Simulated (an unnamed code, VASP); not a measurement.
# One calculation of ZnGeP2, two programs

```
Zn Ge P
1.0
    -2.73000    2.73000    5.38000
     2.73000   -2.73000    5.38000
     2.73000    2.73000   -5.38000
Zn Ge P
2 2 4
Direct
  0.00000 0.00000 0.00000
  0.75000 0.25000 0.50000
  0.50000 0.50000 0.00000
  0.25000 0.75000 0.50000
  0.37500 0.38900 0.51400
  0.61100 0.12500 0.98600
  0.87500 0.86100 0.48600
  0.13900 0.62500 0.01400
```

Alike in both runs: task relaxation of cell and atoms; functional PBE; k mesh 6 × 6 × 6; occupations fermi-dirac, width 0.02 eV; no spin polarisation.

|  | VASP | unnamed code |
| --- | --- | --- |
| version | VASP 6.6.1 | unnamed code |
| potentials or method | VASP PAW PBE potentials, release 64 (Zn, Ge_d, P) | PAW plane waves |
| plane-wave cutoff (eV) | 500 | 420 |
| valence electrons in the cell | 72 | 72 |

The unnamed code gave:

```
gap on the k mesh at the Fermi level, each at its own relaxed structure (eV)  : 1.14
relaxed volume (Å³/atom)                                                      : 20.50
relaxed length of the cell vector where the two differ most in proportion (Å) : 6.672
```

Q: Estimate VASP's values.

A: gap on the k mesh at the Fermi level, each at its own relaxed structure (eV): 1.16; relaxed volume (Å³/atom): 20.51; relaxed length of the cell vector where the two differ most in proportion (Å): 6.672.

How long it took:

- unnamed code: 17 s of wall time on 2 threads of an AMD EPYC 9R45 (Zen 5), started by `dft run input.yaml --threads 2 --pin off --max-ram 5632MiB --backend cpu --events-out ev --progress --plain --runs-dir out`.

Each time is that of a single run on a shared host, so it is rough. The unnamed code's time covers its whole relaxation, of 5 steps. The unnamed code was a development build.
